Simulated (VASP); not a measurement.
# Si2N (Pn-3m) in VASP: relaxation of cell and atoms with PBE

Aim: the relaxation of cell and atoms of Si2N with PBE.

Program: VASP 6.6.1. These are calculated values, not measurements. Logs are shortened: lines on timing, memory, paths and dates and some standing lists are left out, and cuts for length are marked.

## (1) The cell of the first run

The structure is cubic, space group Pn-3m (No. 224). Conventional cell: a = 4.568 Å, b = 4.568 Å, c = 4.568 Å, α = 90.00°, β = 90.00°, γ = 90.00°. Si (site symmetry -3m) has 2 N at 1.98 Å within 2.6 Å. N (site symmetry -43m) has 4 Si at 1.98 Å within 2.6 Å.

The cell was generated, and may not be a known phase.

## (2) Relaxation of cell and atoms, PBE

INCAR

```
PREC     = Accurate       # precision mode
ENCUT    = 600            # plane-wave cutoff, eV
EDIFF    = 1E-7           # SCF threshold, eV
ISMEAR   = 0              # smearing method
SIGMA    = 0.2            # smearing width, eV
LREAL    = F              # projectors in reciprocal space
LASPH    = T              # aspherical terms in the spheres
NELM     = 120            # most SCF steps
ALGO     = Normal         # electronic algorithm
ISIF     = 3              # what is computed and relaxed
LWAVE    = F              # write WAVECAR
LCHARG   = F              # write CHGCAR
GGA      = PE             # functional
IBRION   = 2              # ionic algorithm
NSW      = 36             # ionic steps
EDIFFG   = -0.08          # ionic threshold
GGA_COMPAT= F            
NELMIN   = 4
```

KPOINTS

```
regular mesh
0
Gamma
  4 4 4
```

POSCAR

```
Si2N
1.0
    4.5677281000      0.0000000000      0.0000000000
    0.0000000000      4.5677281000      0.0000000000
    0.0000000000      0.0000000000      4.5677281000
Si N
4 2
Direct
    0.7500000000      0.7500000000      0.7500000000
    0.2500000000      0.2500000000      0.7500000000
    0.2500000000      0.7500000000      0.2500000000
    0.7500000000      0.2500000000      0.2500000000
    0.0000000000      0.0000000000      0.0000000000
    0.5000000000      0.5000000000      0.5000000000
```

Potentials or basis: VASP PAW PBE potentials, release 64 (Si, N).

Launch:

```bash
$ cat potpaw_PBE.64/Si/POTCAR potpaw_PBE.64/N/POTCAR > POTCAR
$ mpirun -np 1 vasp_std > vasp.out
```

OUTCAR:

```text
PREC = Accurate
   ENCUT = 600
   EDIFF = 1E-7
   ISMEAR = 0
   LREAL = F
   LASPH = T
   NELM = 120
   ISIF = 3
   GGA = PE
   IBRION = 2
   NSW = 36
   EDIFFG = -0.08
   NELMIN = 4

 ion  position               nearest neighbor table
   1  0.750  0.750  0.750-   5 1.98   6 1.98
   2  0.250  0.250  0.750-   5 1.98   6 1.98
   3  0.250  0.750  0.250-   5 1.98   6 1.98
   4  0.750  0.250  0.250-   5 1.98   6 1.98
   5  0.000  0.000  0.000-   1 1.98   2 1.98   3 1.98   4 1.98
   6  0.500  0.500  0.500-   1 1.98   2 1.98   3 1.98   4 1.98

  LATTYP: Found a simple cubic cell.
 ALAT       =     4.5677281000

  Lattice vectors:

 A1 = (   4.5677281000,   0.0000000000,   0.0000000000)
 A2 = (   0.0000000000,   4.5677281000,   0.0000000000)
 A3 = (   0.0000000000,   0.0000000000,   4.5677281000)

Analysis of symmetry for initial positions (statically):
=====================================================================
 Subroutine PRICEL returns:
 Original cell was already a primitive cell.

 Routine SETGRP: Setting up the symmetry group for a
 simple cubic supercell.

 Subroutine GETGRP returns: Found 48 space group operations
 (whereof 24 operations were pure point group operations)
 out of a pool of 48 trial point group operations.

The static configuration has the point symmetry T_d .
 The point group associated with its full space group is O_h .

Analysis of symmetry for dynamics (positions and initial velocities):
=====================================================================
 Subroutine PRICEL returns:
 Original cell was already a primitive cell.

 Routine SETGRP: Setting up the symmetry group for a
 simple cubic supercell.

 Subroutine GETGRP returns: Found 48 space group operations
 (whereof 24 operations were pure point group operations)
 out of a pool of 48 trial point group operations.

The dynamic configuration has the point symmetry T_d .
 The point group associated with its full space group is O_h .

 Subroutine INISYM returns: Found 48 space group operations
 (whereof 24 operations are pure point group operations),
 and found     1 'primitive' translations

----------------------------------------------------------------------------------------

                                     Primitive cell

  volume of cell :      95.3017

  direct lattice vectors                    reciprocal lattice vectors
     4.567728100  0.000000000  0.000000000     0.218927217  0.000000000  0.000000000
     0.000000000  4.567728100  0.000000000     0.000000000  0.218927217  0.000000000
     0.000000000  0.000000000  4.567728100     0.000000000  0.000000000  0.218927217

  length of vectors
     4.567728100  4.567728100  4.567728100     0.218927217  0.218927217  0.218927217

  position of ions in fractional coordinates (direct lattice)
     0.750000000  0.750000000  0.750000000
     0.250000000  0.250000000  0.750000000
     0.250000000  0.750000000  0.250000000
     0.750000000  0.250000000  0.250000000
     0.000000000  0.000000000  0.000000000
     0.500000000  0.500000000  0.500000000

  ion indices of the primitive-cell ions
   primitive index   ion index
                 1           1
                 2           2
                 3           3
                 4           4
                 5           5
                 6           6

----------------------------------------------------------------------------------------

 KPOINTS: regular mesh

Automatic generation of k-mesh.
 Grid dimensions read from file:
 generate k-points for:    4    4    4

 Generating k-lattice:

  Cartesian coordinates                     Fractional coordinates (reciprocal lattice)
     0.054731804  0.000000000  0.000000000     0.250000000  0.000000000  0.000000000
     0.000000000  0.054731804  0.000000000     0.000000000  0.250000000  0.000000000
     0.000000000  0.000000000  0.054731804     0.000000000  0.000000000  0.250000000

  Length of vectors
     0.054731804  0.054731804  0.054731804

  Shift w.r.t. Gamma in fractional coordinates (k-lattice)
     0.000000000  0.000000000  0.000000000

 Subroutine IBZKPT returns following result:
 ===========================================

 Found     10 irreducible k-points:

 Following reciprocal coordinates:
            Coordinates               Weight
  0.000000  0.000000  0.000000      1.000000
  0.250000  0.000000  0.000000      6.000000
  0.500000  0.000000  0.000000      3.000000
  0.250000  0.250000  0.000000     12.000000
  0.500000  0.250000  0.000000     12.000000
  0.500000  0.500000  0.000000      3.000000
  0.250000  0.250000  0.250000      8.000000
  0.500000  0.250000  0.250000     12.000000
  0.500000  0.500000  0.250000      6.000000
  0.500000  0.500000  0.500000      1.000000
   k-points           NKPTS =     10   k-points in BZ     NKDIM =     10   number of bands    NBANDS=     17
   number of dos      NEDOS =    301   number of ions     NIONS =      6
   total plane-waves  NPLWV =  46656
   dimension x,y,z NGX =    36 NGY =   36 NGZ =   36
   dimension x,y,z NGXF=    72 NGYF=   72 NGZF=   72
   ions per type =               4   2
   NGX,Y,Z   is equivalent  to a cutoff of  13.10, 13.10, 13.10 a.u.
   NGXF,Y,Z  is equivalent  to a cutoff of  26.20, 26.20, 26.20 a.u.
 SYSTEM =  unknown system
   PREC   = accura    normal or accurate (medium, high low for compatibility)
   ISTART =      0    job   : 0-new  1-cont  2-samecut
   ICHARG =      2    charge: 1-file 2-atom 10-const
   ISPIN  =      1    spin polarized calculation?
   LNONCOLLINEAR =      F non collinear calculations
   LSORBIT =      F    spin-orbit coupling
   LASPH  =      T    aspherical Exc in radial PAW
   ENCUT  =  600.0 eV  44.10 Ry    6.64 a.u.   9.12  9.12  9.12*2*pi/ulx,y,z
   NELM   =    120;   NELMIN=  4; NELMDL= -5     # of ELM steps
   EDIFF  = 0.1E-06   stopping-criterion for ELM
   LREAL  =      F    real-space projection
   EDIFFG = -.8E-01   stopping-criterion for IOM
   NSW    =     36    number of steps for IOM
   IBRION =      2    ionic relax: 0-MD 1-quasi-New 2-CG
   NFREE  =      1    steps in history (QN), initial steepest desc. (CG)
   ISIF   =      3    stress and relaxation
   ISYM   =      2    0-nonsym 1-usesym 2-fastsym
   POTIM  = 0.5000    time-step for ionic-motion
   TEBEG  =    0.0;   TEEND  =   0.0 temperature during run
   PSTRESS=    0.0 pullay stress
   NELECT =      26.0000    total number of electrons
   NUPDOWN=      -1.0000    fix difference up-down
   EMIN   =  10.00;   EMAX   =-10.00  energy-range for DOS
   EFERMI =   0.00;   METHOD = LEGACY
   ISMEAR =     0;   SIGMA  =   0.20  broadening in eV -4-tet -1-fermi 0-gaus
   EFERMI_NEDOS =   21; number of points for ismear=-14 and -15
   IALGO  =     38    algorithm
   IMIX   =      4    mixing-type and parameters
     AMIX     =   0.40;   BMIX     =  1.00
     AMIX_MAG =   1.60;   BMIX_MAG =  1.00
  volume/ion in A,a.u.               =      15.88       107.19
  Fermi-wavevector in a.u.,A,eV,Ry     =   1.061775  2.006463 15.338739  1.127365
  Thomas-Fermi vector in A             =   2.197202
   LORBIT       =      0    0 simple, 1 ext, 2 COOP (PROOUT), +10 PAW based schemes
   GGA     = PE    functional components
   LHFCALC =     F    Hartree Fock is set to
   AEXX    =    0.0000 exact exchange contribution
   IVDW    =     0    specifies the selected vdW correction
   LEPSILON=     F    determine dielectric tensor
   LRPA    =     F    only Hartree local field effects (RPA)
 conjugate gradient relaxation of ions
 non-spin polarized calculation
 Gauss-broadening in eV      SIGMA  =   0.20
  energy-cutoff  :      600.00
  volume of cell :       95.30
 maximum number of plane-waves:      3197
   NGX = 19   NGY = 19   NGZ = 19

--------------------------------------- Ionic step        1  -------------------------------------------

 number of electron      26.0000004 magnetization

 Free energy of the ion-electron system (eV)
  ---------------------------------------------------
  ext. energy  EPLUGINS =         0.00000000
  ---------------------------------------------------
  free energy    TOTEN  =       -33.72670461 eV

  energy without entropy =      -33.63248980  energy(sigma->0) =      -33.67959721

------------------------ aborting loop because EDIFF is reached ----------------------------------------

  FORCE on cell =-STRESS in cart. coord.  units (eV):
  Direction    XX          YY          ZZ          XY          YZ          ZX
  --------------------------------------------------------------------------------------
  -------------------------------------------------------------------------------------
  Total      -10.3001431    -10.3001431    -10.3001431      0.0000000      0.0000000      0.0000000
  in kB     -173.1622054   -173.1622054   -173.1622054      0.0000000      0.0000000      0.0000000
  external PRESSURE =    -173.1622054 kB  Pullay stress =       0.0000000 kB
[... 65 lines left out ...]
  energy  without entropy=      -35.1012487741  energy(sigma->0) =      -35.15109426

--------------------------------------- Ionic step        3  -------------------------------------------

 number of electron      26.0000005 magnetization

 Free energy of the ion-electron system (eV)
  ---------------------------------------------------
  ext. energy  EPLUGINS =         0.00000000
  ---------------------------------------------------
  free energy    TOTEN  =       -35.20327374 eV

  energy without entropy =      -35.10088546  energy(sigma->0) =      -35.15207960

 E-fermi :   8.8206     XC(G=0): -11.1196

 val. band max:        8.7147124775   @ k =   0.5000   0.5000   0.2500
 cond. band min:       8.8517955249   @ k =   0.5000   0.2500   0.0000
 fundamental gap:      0.1370830474
 Fermi energy:         8.8206335070

 k-point     1 :       0.0000    0.0000    0.0000
  band No.  band energies     occupation
      1      -9.7171      2.00000
      2      -8.1394      2.00000
      3       0.1370      2.00000
      4       0.1370      2.00000
      5       0.1370      2.00000
      6       2.2285      2.00000
[... 9 lines left out ...]
     16      11.2126      0.00000
     17      11.2126      0.00000
[... 211 lines left out ...]
  FREE ENERGIE OF THE ION-ELECTRON SYSTEM (eV)
  ---------------------------------------------------
  free  energy   TOTEN  =       -35.2032737353 eV

  energy  without entropy=      -35.1008854645  energy(sigma->0) =      -35.15207960

 reached required accuracy - stopping structural energy minimisation
```

It took 35 s on 1 thread of Intel Xeon 8481C, shared host; peak memory 0.21 GiB.

What came out:

- Free energy: -35.2033 eV
- Relaxed volume: 12.36 Å³/atom
- Relaxed cell: a = 4.202 Å, b = 4.202 Å, c = 4.202 Å, α = 90.00°, β = 90.00°, γ = 90.00°
- Space group after relaxing (to 0.1 Å): Pn-3m (No. 224)
- Energy gained by relaxing: 246.1 meV/atom
- Ionic steps: 3
- Pressure after relaxing: 0.0 GPa
- Band gap on the k mesh: zero (bands 13 and 14 overlap by 3.20 eV)

The path:
```csv
step,energy change (eV),largest force (eV/Å),pressure (GPa),volume (Å³)
1,0.0000,0.0000,-17.32,95.30
2,-1.4742,0.0000,1.18,73.53
3,-1.4766,0.0000,0.00,74.17
```

Final structure:
```
CELL_PARAMETERS angstrom
4.20153 0.00000 0.00000
0.00000 4.20153 0.00000
0.00000 0.00000 4.20153
ATOMIC_POSITIONS crystal
Si 0.75000 0.75000 0.75000
Si 0.25000 0.25000 0.75000
Si 0.25000 0.75000 0.25000
Si 0.75000 0.25000 0.25000
N 0.00000 0.00000 0.00000
N 0.50000 0.50000 0.50000
```

Caveat: the volume moved by over 15 % at a fixed basis, so the end points are rough.

The gap in the log of VASP goes by the Fermi energy; the results here count the filled bands.